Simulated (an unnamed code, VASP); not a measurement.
## One calculation of ReW4, two programs

The input INCAR:

```
PREC     = Accurate       # precision mode
ENCUT    = 410            # plane-wave cutoff, eV
EDIFF    = 1E-6           # SCF threshold, eV
ISMEAR   = -1             # smearing method
SIGMA    = 0.08           # smearing width, eV
LREAL    = F              # projectors in reciprocal space
LASPH    = T              # aspherical terms in the spheres
NELM     = 120            # most SCF steps
ALGO     = Normal         # electronic algorithm
ISIF     = 2              # what is computed and relaxed
LWAVE    = F              # write WAVECAR
LCHARG   = F              # write CHGCAR
LDIPOL   = T            
IDIPOL   = 3            
DIPOL    = 0.5 0.5 0.500
GGA      = PE             # functional
NBANDS   = 44             # bands
GGA_COMPAT= F            
NELMDL   = -8
```

KPOINTS

```
Automatic mesh
0
Gamma
  9 9 1
```

POSCAR

```
ReW4
1.0
    4.5020337152      0.0000000000      0.0000000000
   -2.2510168576      3.8988755660      0.0000000000
    0.0000000000      0.0000000000     19.6759000000
W Re
4 1
Direct
    0.8333333333      0.1666666667      0.4198109027
    0.1666666667      0.8333333333      0.4561351372
    0.8333333333      0.1666666667      0.5438648734
    0.1666666667      0.8333333333      0.5801890921
    0.5000000000      0.5000000000      0.4999999946
```

Input for the unnamed code:

```yaml
crystal:
  lattice:
    - [4.5020337152, 0.0, 0.0]
    - [-2.2510168576, 3.898875566, 0.0]
    - [0.0, 0.0, 19.6759]
  atoms:
    - { symbol: W, position: [0.8333333333, 0.1666666667, 0.4198109027] }
    - { symbol: W, position: [0.1666666667, 0.8333333333, 0.4561351372] }
    - { symbol: Re, position: [0.5, 0.5, 0.4999999946] }
    - { symbol: W, position: [0.8333333333, 0.1666666667, 0.5438648734] }
    - { symbol: W, position: [0.1666666667, 0.8333333333, 0.5801890921] }
kpoints:
  mp_grid: { grid: [9, 9, 1] }
scf:
  occupations: { method: fermi_dirac, width: 0.08 }
hamiltonian:
  xc: pbe
  pseudopotentials: { kind: paw }
output:
  forces: true
  stress: true
  eigenvalues: true
efield:
  axis: 3
  amplitude: 0
  dipole_correction: true
```

Alike in both runs: task single point; functional PBE; k mesh 9 × 9 × 1; occupations fermi-dirac, width 0.08 eV; no spin polarisation.

|  | VASP | unnamed code |
| --- | --- | --- |
| version | VASP 6.6.1 | unnamed code |
| potentials or method | VASP PAW PBE potentials, release 64 (W_sv, Re_sv_GW) | PAW with the unnamed code's default frozen-core files, scalar-relativistic |
| plane-wave cutoff (eV) | 410 | 420 |
| valence electrons in the cell | 71 | 71 |

```csv
,VASP,unnamed code,unnamed code less VASP
rms of the force components (eV/Å),0.148,0.149,+0.0012
```

Neither program's run includes spin-orbit coupling.

Run times:

- unnamed code: 3.2 s of wall time on 2 threads of an AMD EPYC 9R45 (Zen 5), started by `dft run input.yaml --threads 2 --pin off --max-ram 4096MiB --backend cpu --events-out ev --progress --plain --runs-dir out`.

Each run was timed once on a host shared with other jobs, which can slow it. A run may also have computed things that aren't shown. The unnamed code was a development build.
